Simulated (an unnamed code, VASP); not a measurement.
**One calculation of SiO2, two programs**

```xyz
12
Lattice="4.9780 0.0000 0.0000 0.0000 4.9780 0.0000 0.0000 0.0000 6.9480" Properties=species:S:1:pos:R:3 pbc="T T T"
Si    1.5149    1.5149    0.0000
Si    0.9741    4.0039    1.7370
Si    3.4631    3.4631    3.4740
Si    4.0039    0.9741    5.2110
O     1.1790    0.5721    1.2809
O     1.9169    3.6680    3.0179
O     3.7990    4.4059    4.7549
O     3.0611    1.3100    6.4919
O     3.6680    1.9169    3.9301
O     4.4059    3.7990    2.1931
O     1.3100    3.0611    0.4561
O     0.5721    1.1790    5.6671
```

Alike in both runs: functional PBE; k mesh 5 × 5 × 4; occupations fermi-dirac, width 0.02 eV; no spin polarisation.

The unnamed code relaxed the structure, and its values are those at the end. VASP's run is a single point on that final structure, the one shown.

|  | VASP | unnamed code |
| --- | --- | --- |
| version | VASP 6.6.1 | unnamed code |
| potentials or method | VASP PAW PBE potentials, release 64 (Si, O) | plane-wave PAW, scalar-relativistic |
| plane-wave cutoff (eV) | 520 | 420 |
| valence electrons in the cell | 64 | 64 |

|  | VASP | unnamed code | unnamed code less VASP |
| --- | --- | --- | --- |
| gap on the k mesh at the Fermi level (eV) | 5.62 | 5.62 | 0.000 |
| pressure (GPa) | 1.3 | 1.2 | -0.12 |
| rms of the force components (eV/Å) | 0.013 | 0.006 | -0.0070 |

The functional is the same, so the differences come from potentials, cutoffs and numerics. The unnamed code's warnings: stress scf threshold loose.

Run times:

- unnamed code: 38 s of wall time on 1 thread of an Intel Xeon Platinum 8488C (Sapphire Rapids), started by `dft run input.yaml --threads 1 --pin off --max-ram 2560MiB --backend cpu --events-out ev --progress --plain --runs-dir out`.

Each run was timed once on a host shared with other jobs, which can slow it. The unnamed code's time covers its whole relaxation, of 5 steps. The unnamed code was a development build.
